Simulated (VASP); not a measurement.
Set up this calculation in VASP 6.6.1, as the native input.

- Task: single point
- Functional: r2SCAN
- Potentials or basis: VASP PAW PBE potentials, release 64 (Sn_d, Se)
- Cutoff: 440 eV
- k mesh: 12 × 12 × 1
- Occupations: fermi-dirac, width 0.02 eV
- Spin: non-collinear spin, zero start, spin-orbit coupling
- Starting moments: [[0.0, 0.0, 0.0], [0.0, 0.0, 0.0], [0.0, 0.0, 0.0]] μB
- Dipole correction: yes
- Further INCAR settings: ALGO = Normal; EDIFF = 1e-06; NBANDS = 39

The system is SnSe2, a slab with vacuum.

```
CELL_PARAMETERS angstrom
3.68179 0.00000 0.00000
-1.84089 3.18852 0.00000
0.00000 0.00000 30.06503
ATOMIC_POSITIONS crystal
Sn 0.00000 0.00000 0.29935
Se 0.33333 0.66667 0.35329
Se 0.66667 0.33333 0.24541
```

This cell differs from its parent crystal: strain -4.0%.

These files were run (other wordings do the same):

POSCAR

```
SnSe2
1.0
    3.6817855874      0.0000000000      0.0000000000
   -1.8408927937      3.1885198499      0.0000000000
    0.0000000000      0.0000000000     30.0650267632
Sn Se
1 2
Direct
    0.0000000000      0.0000000000      0.2993511388
    0.3333333333      0.6666666667      0.3532881762
    0.6666666667      0.3333333333      0.2454141014
```

INCAR.step1

```
PREC = Accurate
ENCUT = 440
ISMEAR = -1
SIGMA = 0.02
LREAL = False
LASPH = True
NELM = 200
MAGMOM = 0 0 0 0 0 0 0 0 0
LSORBIT = True
GGA_COMPAT = False
LDIPOL = True
IDIPOL = 3
DIPOL = 0.5 0.5 0.299
NBANDS = 39
GGA = PE
ALGO = Normal
EDIFF = 1E-5
LWAVE = True
LCHARG = False
NELMDL = -8
```

INCAR.step2

```
PREC = Accurate
ENCUT = 440
EDIFF = 1E-6
ISMEAR = -1
SIGMA = 0.02
LREAL = False
LASPH = True
NELM = 200
ALGO = Normal
ISIF = 2
LWAVE = False
LCHARG = False
MAGMOM = 0 0 0 0 0 0 0 0 0
LORBIT = 11
LSORBIT = True
GGA_COMPAT = False
LORBMOM = True
LDIPOL = True
IDIPOL = 3
DIPOL = 0.5 0.5 0.299
METAGGA = R2SCAN
LMIXTAU = True
NBANDS = 39
ISTART = 1
```

KPOINTS

```
regular mesh
0
Gamma
  12 12 1
```

Potentials or basis: VASP PAW PBE potentials, release 64 (Sn_d, Se).

The run is started by

```console
$ cat potpaw_PBE.64/Sn_d/POTCAR potpaw_PBE.64/Se/POTCAR > POTCAR
$ cp INCAR.step1 INCAR
$ mpirun -np 1 vasp_ncl > vasp.out
$ cp INCAR.step2 INCAR
$ mpirun -np 1 vasp_ncl > vasp.out
```

It gave:

```
Largest force                                         : 0.027 eV/Å
Net moment                                            : 0.00 μB per cell
Valence electrons inside the program's atomic spheres : Sn 12.24; Se 3.90
```

Caveat: the cell differs from its parent crystal (strain -4.0%); the PAW data sets were made with another functional, which shifts forces and pressure a little.

Wall time 79 min on 1 thread of Intel(R) Xeon(R) 6975P-C (Granite Rapids) (shared host), peak memory 1.5 GiB.
